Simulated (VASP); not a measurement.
TaSe2, 3 atoms in the cell. The cell holds a slab with vacuum, 3 atoms: a = 3.392 Å, b = 3.392 Å, c = 25.020 Å, α = 90.00°, β = 90.00°, γ = 120.00°. 

* Program: VASP 6.6.1
* Task: single point
* Functional: PBEsol
* Dispersion: D3(BJ)
* Potentials or basis: VASP PAW PBE potentials, release 64 (Se, Ta_pv)
* Cutoff: 400 eV
* k mesh: 12 × 12 × 1
* Occupations: gaussian, width 0.04 eV
* Spin: no spin polarisation
* Dipole correction: yes
* Further INCAR settings: ALGO = Normal; EDIFF = 1e-06; NBANDS = 18; NELMDL = -8

Potentials or basis: VASP PAW PBE potentials, release 64 (Se, Ta_pv).

The run is started by

```console
$ cat potpaw_PBE.64/Se/POTCAR potpaw_PBE.64/Ta_pv/POTCAR > POTCAR
$ mpirun -np 1 vasp_std > vasp.out
```

Hardware: 1 thread of Intel(R) Xeon(R) 6975P-C (Granite Rapids) (shared host).

Task: Estimate the wall time of this run.

Result: Run time: 40 s on 1 thread of Intel(R) Xeon(R) 6975P-C (Granite Rapids), on a shared host, peak memory 0.31 GiB. Counts: scf iterations 25, k points 19.
